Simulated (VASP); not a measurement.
# LaIn (Pm-3m) in VASP: electric field gradients with LDA

Aim: the electric field gradients of LaIn with LDA.

All numbers are computed with VASP 6.6.1; they aren't measurements. Logs are shortened: lines on timing, memory, paths and dates and some standing lists are left out, and cuts for length are marked.

**1. The cell of the first run**

Symmetry: Pm-3m, No. 221, cubic system. The conventional cell has a = 3.746 Å, b = 3.746 Å, c = 3.746 Å, α = 90.00°, β = 90.00°, γ = 90.00°. Within 4.3 Å of La (site symmetry m-3m) lie 8 In at 3.24 Å and 6 La at 3.75 Å. In (site symmetry m-3m) has 8 La at 3.24 Å and 6 In at 3.75 Å within 4.3 Å.

**2. Electric field gradients, LDA**

The input, INCAR:

```
SYSTEM = LaIn
PREC = Accurate
ENCUT = 400
EDIFF = 1E-8
ISMEAR = 1
SIGMA = 0.05
LREAL = .FALSE.
LASPH = .TRUE.
NELM = 200
ALGO = Normal
ISIF = 2
LWAVE = .FALSE.
LCHARG = .FALSE.
GGA = CA
LEFG = .TRUE.
NBANDS = 19
GGA_COMPAT = .FALSE.
LMAXMIX = 6
```

The input, KPOINTS:

```
regular mesh
0
G
  9 9 9
  0 0 0
```

The input, POSCAR:

```
LaIn
1.0
    3.7455717768      0.0000000000      0.0000000000
    0.0000000000      3.7455717768      0.0000000000
    0.0000000000      0.0000000000      3.7455717768
La In
1 1
Direct
    0.5000000000      0.5000000000      0.5000000000
    0.0000000000      0.0000000000      0.0000000000
```

Potentials or basis: VASP PAW LDA potentials, release 64 (La, In_d).

The run is started by

```bash
> cat potpaw_LDA.64/La/POTCAR potpaw_LDA.64/In_d/POTCAR > POTCAR
> mpirun -np 1 vasp_std > vasp.out
```

OUTCAR:

```text
SYSTEM = LaIn
   PREC = Accurate
   ENCUT = 400
   EDIFF = 1E-8
   ISMEAR = 1
   LREAL = .FALSE.
   LASPH = .TRUE.
   NELM = 200
   ISIF = 2
   GGA = CA

 ion  position               nearest neighbor table
   1  0.500  0.500  0.500-   2 3.24   2 3.24   2 3.24   2 3.24   2 3.24   2 3.24   2 3.24   2 3.24

   2  0.000  0.000  0.000-   1 3.24   1 3.24   1 3.24   1 3.24   1 3.24   1 3.24   1 3.24   1 3.24

  LATTYP: Found a simple cubic cell.
 ALAT       =     3.7455717768

  Lattice vectors:

 A1 = (   3.7455717768,   0.0000000000,   0.0000000000)
 A2 = (   0.0000000000,   3.7455717768,   0.0000000000)
 A3 = (   0.0000000000,   0.0000000000,   3.7455717768)

Analysis of symmetry for initial positions (statically):
=====================================================================
 Subroutine PRICEL returns:
 Original cell was already a primitive cell.

 Routine SETGRP: Setting up the symmetry group for a
 simple cubic supercell.

 Subroutine GETGRP returns: Found 48 space group operations
 (whereof 48 operations were pure point group operations)
 out of a pool of 48 trial point group operations.

The static configuration has the point symmetry O_h .

Analysis of symmetry for dynamics (positions and initial velocities):
=====================================================================
 Subroutine PRICEL returns:
 Original cell was already a primitive cell.

 Routine SETGRP: Setting up the symmetry group for a
 simple cubic supercell.

 Subroutine GETGRP returns: Found 48 space group operations
 (whereof 48 operations were pure point group operations)
 out of a pool of 48 trial point group operations.

The dynamic configuration has the point symmetry O_h .

 Subroutine INISYM returns: Found 48 space group operations
 (whereof 48 operations are pure point group operations),
 and found     1 'primitive' translations

----------------------------------------------------------------------------------------

                                     Primitive cell

  volume of cell :      52.5478

  direct lattice vectors                    reciprocal lattice vectors
     3.745571777  0.000000000  0.000000000     0.266981935  0.000000000  0.000000000
     0.000000000  3.745571777  0.000000000     0.000000000  0.266981935  0.000000000
     0.000000000  0.000000000  3.745571777     0.000000000  0.000000000  0.266981935

  length of vectors
     3.745571777  3.745571777  3.745571777     0.266981935  0.266981935  0.266981935

  position of ions in fractional coordinates (direct lattice)
     0.500000000  0.500000000  0.500000000
     0.000000000  0.000000000  0.000000000

  ion indices of the primitive-cell ions
   primitive index   ion index
                 1           1
                 2           2

----------------------------------------------------------------------------------------

 KPOINTS: regular mesh

Automatic generation of k-mesh.
 Grid dimensions read from file:
 generate k-points for:    9    9    9

 Generating k-lattice:

  Cartesian coordinates                     Fractional coordinates (reciprocal lattice)
     0.029664659  0.000000000  0.000000000     0.111111111  0.000000000  0.000000000
     0.000000000  0.029664659  0.000000000     0.000000000  0.111111111  0.000000000
     0.000000000  0.000000000  0.029664659     0.000000000  0.000000000  0.111111111

  Length of vectors
     0.029664659  0.029664659  0.029664659

  Shift w.r.t. Gamma in fractional coordinates (k-lattice)
     0.000000000  0.000000000  0.000000000

 Subroutine IBZKPT returns following result:
 ===========================================

 Found     35 irreducible k-points:

 Following reciprocal coordinates:
            Coordinates               Weight
  0.000000  0.000000  0.000000      1.000000
  0.111111  0.000000  0.000000      6.000000
  0.222222  0.000000  0.000000      6.000000
  0.333333  0.000000  0.000000      6.000000
  0.444444  0.000000  0.000000      6.000000
  0.111111  0.111111  0.000000     12.000000
[... 16 lines left out ...]
  0.333333  0.333333  0.111111     24.000000
  0.444444  0.333333  0.111111     48.000000
 [... further k-points ...]
   k-points           NKPTS =     35   k-points in BZ     NKDIM =     35   number of bands    NBANDS=     19
   number of dos      NEDOS =    301   number of ions     NIONS =      2
   total plane-waves  NPLWV =  13824
   dimension x,y,z NGX =    24 NGY =   24 NGZ =   24
   dimension x,y,z NGXF=    48 NGYF=   48 NGZF=   48
   ions per type =               1   1
   NGX,Y,Z   is equivalent  to a cutoff of  10.65, 10.65, 10.65 a.u.
   NGXF,Y,Z  is equivalent  to a cutoff of  21.30, 21.30, 21.30 a.u.
 SYSTEM =  LaIn
   PREC   = accura    normal or accurate (medium, high low for compatibility)
   ISTART =      0    job   : 0-new  1-cont  2-samecut
   ICHARG =      2    charge: 1-file 2-atom 10-const
   ISPIN  =      1    spin polarized calculation?
   LNONCOLLINEAR =      F non collinear calculations
   LSORBIT =      F    spin-orbit coupling
   LASPH  =      T    aspherical Exc in radial PAW
   ENCUT  =  400.0 eV  29.40 Ry    5.42 a.u.   6.11  6.11  6.11*2*pi/ulx,y,z
   NELM   =    200;   NELMIN=  2; NELMDL= -5     # of ELM steps
   EDIFF  = 0.1E-07   stopping-criterion for ELM
   LREAL  =      F    real-space projection
   EDIFFG = 0.1E-06   stopping-criterion for IOM
   NSW    =      0    number of steps for IOM
   IBRION =     -1    ionic relax: 0-MD 1-quasi-New 2-CG
   NFREE  =      0    steps in history (QN), initial steepest desc. (CG)
   ISIF   =      2    stress and relaxation
   ISYM   =      2    0-nonsym 1-usesym 2-fastsym
   POTIM  = 0.5000    time-step for ionic-motion
   TEBEG  =    0.0;   TEEND  =   0.0 temperature during run
   PSTRESS=    0.0 pullay stress
   NELECT =      24.0000    total number of electrons
   NUPDOWN=      -1.0000    fix difference up-down
   EMIN   =  10.00;   EMAX   =-10.00  energy-range for DOS
   EFERMI =   0.00;   METHOD = LEGACY
   ISMEAR =     1;   SIGMA  =   0.05  broadening in eV -4-tet -1-fermi 0-gaus
   EFERMI_NEDOS =   21; number of points for ismear=-14 and -15
   IALGO  =     38    algorithm
   IMIX   =      4    mixing-type and parameters
     AMIX     =   0.40;   BMIX     =  1.00
     AMIX_MAG =   1.60;   BMIX_MAG =  1.00
  volume/ion in A,a.u.               =      26.27       177.30
  Fermi-wavevector in a.u.,A,eV,Ry     =   1.260745  2.382462 21.626147  1.589477
  Thomas-Fermi vector in A             =   2.394239
   LORBIT       =      0    0 simple, 1 ext, 2 COOP (PROOUT), +10 PAW based schemes
   GGA     = CA    functional components
   LHFCALC =     F    Hartree Fock is set to
   AEXX    =    0.0000 exact exchange contribution
   IVDW    =     0    specifies the selected vdW correction
   LEPSILON=     F    determine dielectric tensor
   LRPA    =     F    only Hartree local field effects (RPA)
 non-spin polarized calculation
 Methfessel and Paxton  Order N= 1 SIGMA  =   0.05
  energy-cutoff  :      400.00
  volume of cell :       52.55
 maximum number of plane-waves:       965
   NGX = 13   NGY = 13   NGZ = 13

 number of electron      23.9999969 magnetization

 Free energy of the ion-electron system (eV)
  ---------------------------------------------------
  ext. energy  EPLUGINS =         0.00000000
  ---------------------------------------------------
  free energy    TOTEN  =        -9.78960699 eV

  energy without entropy =       -9.78926312  energy(sigma->0) =       -9.78949236

 E-fermi :   9.3879     XC(G=0): -10.9199

 val. band max:        9.3804786829   @ k =   0.4444   0.2222   0.0000
 cond. band min:       9.4233991928   @ k =   0.4444   0.1111   0.0000
 fundamental gap:      0.0429205099
 Fermi energy:         9.3878737504

 k-point     1 :       0.0000    0.0000    0.0000
  band No.  band energies     occupation
      1     -23.0437      2.00000
      2      -6.5121      2.00000
      3      -6.5121      2.00000
      4      -6.5121      2.00000
      5      -4.8549      2.00000
      6      -4.8549      2.00000
[... 11 lines left out ...]
     18      11.3923      0.00000
     19      11.6495      0.00000

 k-point     2 :       0.1111    0.0000    0.0000
  band No.  band energies     occupation
      1     -23.0348      2.00000
      2      -6.6432      2.00000
      3      -6.5169      2.00000
      4      -6.5169      2.00000
      5      -4.8529      2.00000
      6      -4.8294      2.00000
[... 11 lines left out ...]
     18      11.3996      0.00000
     19      11.6445      0.00000

 k-point     3 :       0.2222    0.0000    0.0000
  band No.  band energies     occupation
      1     -23.0123      2.00000
      2      -6.9516      2.00000
      3      -6.5288      2.00000
      4      -6.5288      2.00000
      5      -4.8478      2.00000
      6      -4.7699      2.00000
[... 11 lines left out ...]
     18      11.4262      0.00000
     19      11.6319      0.00000

 k-point     4 :       0.3333    0.0000    0.0000
  band No.  band energies     occupation
      1     -22.9865      2.00000
      2      -7.2705      2.00000
      3      -6.5422      2.00000
      4      -6.5422      2.00000
      5      -4.8419      2.00000
      6      -4.7624      2.00000
[... 11 lines left out ...]
     18      11.4624      0.00000
     19      11.6179      0.00000

 k-point     5 :       0.4444    0.0000    0.0000
  band No.  band energies     occupation
      1     -22.9695      2.00000
      2      -7.4644      2.00000
      3      -6.5508      2.00000
      4      -6.5508      2.00000
      5      -4.8381      2.00000
      6      -4.7607      2.00000
[... 11 lines left out ...]
     18      11.4864      0.00000
     19      11.6093      0.00000
[... 334 lines left out ...]
      2      -7.1837      2.00000
      3      -6.8584      2.00000
      4      -6.5837      2.00000
      5      -4.7957      2.00000
      6      -4.7863      2.00000
[... 11 lines left out ...]
     18      11.5718      0.00000
     19      11.6544      0.00000

 k-point    22 :       0.4444    0.2222    0.1111
  band No.  band energies     occupation
      1     -22.9329      2.00000
      2      -7.3557      2.00000
      3      -6.8438      2.00000
      4      -6.5634      2.00000
      5      -4.7978      2.00000
      6      -4.7879      2.00000
[... 11 lines left out ...]
     18      11.5772      0.00000
     19      11.7549      0.00000

 k-point    23 :       0.3333    0.3333    0.1111
  band No.  band energies     occupation
      1     -22.9251      2.00000
      2      -7.1546      2.00000
      3      -7.0901      2.00000
      4      -6.5421      2.00000
      5      -4.8109      2.00000
      6      -4.7858      2.00000
[... 11 lines left out ...]
     18      11.6405      0.00000
     19      11.7314      0.00000

 k-point    24 :       0.4444    0.3333    0.1111
  band No.  band energies     occupation
      1     -22.9093      2.00000
      2      -7.2867      2.00000
      3      -7.0849      2.00000
      4      -6.5124      2.00000
      5      -4.8290      2.00000
      6      -4.7899      2.00000
[... 11 lines left out ...]
     18      11.6555      0.00000
     19      11.7849      0.00000

 [... further k-points ...]
[... 5 lines left out ...]
  --------------------------------------------------------------------------------------
  -------------------------------------------------------------------------------------
  Total        1.9496211      1.9496211      1.9496211     -0.0000000      0.0000000     -0.0000000
  in kB       59.4437805     59.4437805     59.4437805     -0.0000000      0.0000000     -0.0000000
  external PRESSURE =      59.4437805 kB  Pullay stress =       0.0000000 kB

 VOLUME and BASIS-vectors are now :
 -----------------------------------------------------------------------------
  energy-cutoff  :      400.00
  volume of cell :       52.55
      direct lattice vectors                 reciprocal lattice vectors
     3.745571777  0.000000000  0.000000000     0.266981935  0.000000000  0.000000000
     0.000000000  3.745571777  0.000000000     0.000000000  0.266981935  0.000000000
     0.000000000  0.000000000  3.745571777     0.000000000  0.000000000  0.266981935

 POSITION                                       TOTAL-FORCE (eV/Angst)
 -----------------------------------------------------------------------------------
      1.87279      1.87279      1.87279         0.000000      0.000000      0.000000
      0.00000      0.00000      0.00000         0.000000      0.000000      0.000000
 -----------------------------------------------------------------------------------
    total drift:                                0.000000      0.000000     -0.000000

  FREE ENERGIE OF THE ION-ELECTRON SYSTEM (eV)
  ---------------------------------------------------
  free  energy   TOTEN  =        -9.7896069875 eV

  energy  without entropy=       -9.7892631198  energy(sigma->0) =       -9.78949236

 Electric field gradients (V/A^2)
---------------------------------------------------------------------
 ion       V_xx      V_yy      V_zz      V_xy      V_xz      V_yz
---------------------------------------------------------------------
   1      -0.000    -0.000     0.000    -0.000     0.000    -0.000
   2      -0.000    -0.000     0.000     0.000    -0.000     0.000
---------------------------------------------------------------------

 Electric field gradients after diagonalization (V/A^2)
 (convention: |V_zz| > |V_xx| > |V_yy|)
----------------------------------------------------------------------
 ion       V_xx      V_yy      V_zz     asymmetry (V_yy - V_xx)/ V_zz
----------------------------------------------------------------------
   1      -0.000    -0.000     0.000       0.067
   2      -0.000     0.000    -0.000      -1.516
----------------------------------------------------------------------

           NMR quadrupolar parameters

 Cq : quadrupolar parameter    Cq=e*Q*V_zz/h
 eta: asymmetry parameters     (V_yy - V_xx)/ V_zz
 Q  : nuclear electric quadrupole moment in mb (millibarn)
----------------------------------------------------------------------
 ion       Cq(MHz)       eta       Q (mb)
----------------------------------------------------------------------
   1       0.000       0.067       1.000
   2      -0.000      -1.516       1.000
----------------------------------------------------------------------
```

Run time: 14 s. Hardware: 1 thread of Intel Xeon 8481C, shared host; peak memory 0.15 GiB.

Results:

| Quantity | Value |
| --- | --- |
| Free energy | -9.7896 eV |
| Pressure | 5.9 GPa |
| Band gap on the k mesh | zero (bands 12 and 13 overlap by 1.84 eV) |
| Largest electric field gradient by atom | under 0.05 V/Å² on every atom |

Caveat: the cell stands under pressure; spin-orbit coupling is left out, which moves the levels of the heavy elements.

The gap in the log of VASP goes by the Fermi energy; the results here count the filled bands.